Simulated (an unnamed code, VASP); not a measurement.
Ba in VASP and in the unnamed code

File POSCAR:

```
Ba
1.0
    2.0100991779     -3.7528705879      0.0000000000
    2.0100991779      3.7528705879      0.0000000000
    0.0000000000      0.0000000000      5.3917954418
Ba
1
Direct
    0.0000000000      0.0000000000      0.0000000000
```

INCAR.step1

```
PREC = Accurate
ENCUT = 520
ISMEAR = 0
SIGMA = 0.15
LREAL = F
LASPH = T
NELM = 100
NBANDS = 11
GGA = PE
ALGO = Normal
EDIFF = 1E-4
LWAVE = T
LCHARG = F
```

File INCAR.step2:

```
PREC = Accurate
ENCUT = 520
EDIFF = 1E-6
ISMEAR = 0
SIGMA = 0.15
LREAL = F
LASPH = T
NELM = 100
ALGO = Normal
ISIF = 2
LWAVE = F
LCHARG = F
METAGGA = R2SCAN
LMIXTAU = T
NBANDS = 11
ISTART = 1
```

Contents of KPOINTS:

```
regular mesh
0
Gamma
  16 16 10
```

Input for the unnamed code:

```yaml
crystal:
  lattice:
    - [2.0100991779, -3.7528705879, 0.0]
    - [2.0100991779, 3.7528705879, 0.0]
    - [0.0, 0.0, 5.3917954418]
  atoms:
    - { symbol: Ba, position: [0.0, 0.0, 0.0] }
basis:
  ecutwfc: 500
kpoints:
  mp_grid: { grid: [16, 16, 10] }
hamiltonian:
  xc: r2scan
scf:
  occupations: { method: gaussian, width: 0.15 }
output:
  forces: true
  stress: true
  eigenvalues: true
```

Alike in both runs: task single point; functional r2SCAN; k mesh 16 × 16 × 10; occupations gaussian, width 0.15 eV; no spin polarisation.

|  | VASP | unnamed code |
| --- | --- | --- |
| version | VASP 6.6.1 | unnamed code |
| potentials or method | VASP PAW PBE potentials, release 64 (Ba_sv) | scalar-relativistic, plane waves, PAW |
| plane-wave cutoff (eV) | 520 | 500 |
| valence electrons in the cell | 10 | 10 |

```csv
,VASP,unnamed code,unnamed code less VASP
gap on the k mesh at the Fermi level (eV),none,none,-
pressure (GPa),0.1,0.1,-0.03
"traceless stress, the component that is largest in VASP (GPa)",-2.57,-2.50,+0.069
```

VASP's potentials were made for PBE, not for r2SCAN. A gap of «none» marks a metal or a gap that the smearing closes.

Spin-orbit coupling is off throughout.

Run times:

|  | VASP | unnamed code |
| --- | --- | --- |
| wall time | not given | 55 s |
| run on | 1 core | 1 thread |
| processor | Intel Xeon Platinum 8488C (Sapphire Rapids) | Arm Neoverse V1 |
| launch command | `mpirun -np 1 vasp_std > vasp.out` | `dft run input.yaml --threads 1 --pin off --max-ram 2560MiB --backend cpu --events-out ev --progress --plain --runs-dir out` |

Each time is that of a single run on a shared host, so it is rough. A run may also have computed things that aren't shown. The unnamed code was a development build.
